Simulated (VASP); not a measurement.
A run of VASP 6.6.1:

Contents of INCAR:

```
PREC = Accurate ; ENCUT = 500
EDIFF = 1E-7 ; ISMEAR = 0
SIGMA = 0.2 ; LREAL = False
LASPH = True ; NELM = 120
ALGO = Normal ; ISIF = 3
LWAVE = False ; LCHARG = False
GGA = PE ; IBRION = 2
NSW = 36 ; EDIFFG = -0.08
GGA_COMPAT = False ; NELMIN = 4
```

Contents of KPOINTS:

```
regular mesh
0
Gamma
  5 5 5
```

Contents of POSCAR:

```
SiSbSe
1.0
    0.0000000000      4.0837016600      3.2064321900
    3.3112118500      0.0000000000      3.2064321900
    3.3112118500      4.0837016600      0.0000000000
Si Sb Se
1 1 1
Direct
    0.7602413200      0.7602413200      0.2397586800
    0.4308216500      0.4308216500      0.5691783500
    0.1204008000      0.1204008000      0.8795992000
```

Potentials or basis: VASP PAW PBE potentials, release 64 (Si, Sb, Se).

Run with:

```sh
$ cat potpaw_PBE.64/Si/POTCAR potpaw_PBE.64/Sb/POTCAR potpaw_PBE.64/Se/POTCAR > POTCAR
$ mpirun -np 1 vasp_std > vasp.out
```

Hardware: 1 thread of Intel Xeon 8481C, on a shared host.

Q: How long does it take, and how much memory?

A: Wall time 4.5 min on 1 thread of Intel Xeon 8481C, on a shared host, peak memory 0.27 GiB. Counts: scf iterations 152, k points 27, ion steps 15.
